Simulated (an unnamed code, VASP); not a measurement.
# One calculation of Al3Cu, two programs

File INCAR:

```
  PREC = Accurate
  ENCUT = 520
  EDIFF = 1E-6
  ISMEAR = 0
  SIGMA = 0.15
  LREAL = F
  LASPH = T
  NELM = 80
  ALGO = Fast
  ISIF = 2
  LWAVE = F
  LCHARG = T
  LELF = T
  LVHAR = T
  NBANDS = 18
```

File KPOINTS:

```
Automatic mesh
0
Gamma
  12 12 12
```

File POSCAR:

```
Al3Cu
1.0
    3.9413558512      0.0000000000      0.0000000000
    0.0000000000      3.9413558512      0.0000000000
    0.0000000000      0.0000000000      3.4908588774
Al Cu
3 1
Direct
    0.0000000000      0.5000000000      0.5000000000
    0.5000000000      0.0000000000      0.5000000000
    0.5000000000      0.5000000000      0.0000000000
    0.0000000000      0.0000000000      0.0000000000
```

Input for the unnamed code:

```yaml
crystal:
  lattice:
    - [3.9413558512, 0.0, 0.0]
    - [0.0, 3.9413558512, 0.0]
    - [0.0, 0.0, 3.4908588774]
  atoms:
    - { symbol: Al, position: [0.0, 0.5, 0.5] }
    - { symbol: Al, position: [0.5, 0.0, 0.5] }
    - { symbol: Al, position: [0.5, 0.5, 0.0] }
    - { symbol: Cu, position: [0.0, 0.0, 0.0] }
basis:
  ecutwfc: 520.0
kpoints:
  mp_grid: { grid: [12, 12, 12] }
hamiltonian:
  xc: lda
  pseudopotentials: { kind: paw, paw: { folder: soft_1 } }
scf:
  occupations: { method: gaussian, width: 0.15 }
output:
  forces: true
  stress: true
  eigenvalues: true
```

Alike in both runs: task single point; functional LDA; k mesh 12 × 12 × 12; occupations gaussian, width 0.15 eV; no spin polarisation.

```csv
,VASP,unnamed code
version,VASP 6.6.1,unnamed code
potentials or method,"VASP PAW LDA potentials, release 64 (Al, Cu), cutoff 520 eV","scalar-relativistic, plane waves, PAW"
valence electrons in the cell,20,28
```

The unnamed code gave:

```
gap on the k mesh at the Fermi level (eV)                     : none
pressure (GPa)                                                : 6.8
traceless stress, the component that is largest in VASP (GPa) : 7.29
```

Question: Estimate VASP's values.

Answer: gap on the k mesh at the Fermi level (eV): none; pressure (GPa): 7.1; traceless stress, the component that is largest in VASP (GPa): 7.29.

LDA's correlation is that of Perdew and Zunger in VASP and of Perdew and Wang (1992) in the unnamed code. A gap of «none» marks a metal or a gap that the smearing closes. VASP's potentials hold 20 valence electrons a cell and the unnamed code's 28, so a difference there can come from the potentials and not from the codes.

Cost of the runs:

- unnamed code: 16 s of wall time on 2 threads of an Arm Neoverse N1, started by `dft run input.yaml --threads 2 --pin off --max-ram 4096MiB --backend cpu --events-out ev --progress --plain --runs-dir out`.

Each time is that of a single run on a shared host, so it is rough. A run may also have computed things that aren't shown. The unnamed code was a development build. These times show the scale of the cost.
